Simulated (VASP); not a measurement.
A run of VASP 6.6.1:

Contents of INCAR:

```
PREC = Accurate
ENCUT = 500
EDIFF = 1E-6
ISMEAR = -1
SIGMA = 0.08
LREAL = F
LASPH = T
NELM = 120
ALGO = Normal
ISIF = 2
LWAVE = F
LCHARG = F
GGA = PE
NBANDS = 18
GGA_COMPAT = F
```

Contents of KPOINTS:

```
regular mesh
0
Gamma
  12 12 12
```

Contents of POSCAR:

```
Ta
1.0
    0.0000000000      2.5449450545      2.5449450545
    2.5449450545      0.0000000000      2.5449450545
    2.5449450545      2.5449450545      0.0000000000
Ta
2
Direct
   -0.1250000000     -0.1250000000     -0.1250000000
    0.1250000000      0.1250000000      0.1250000000
```

Potentials or basis: VASP PAW PBE potentials, release 64 (Ta_pv).

Launch:

```bash
$ cat potpaw_PBE.64/Ta_pv/POTCAR > POTCAR
$ mpirun -np 1 vasp_std > vasp.out
```

Hardware: 1 thread of Intel Xeon 8481C, with other jobs on the host.

Problem. How long does it take, and how much memory?

Solution. It took 27 s on 1 thread of Intel Xeon 8481C, on a shared host, peak memory 0.18 GiB. Counts: scf iterations 10, k points 72.
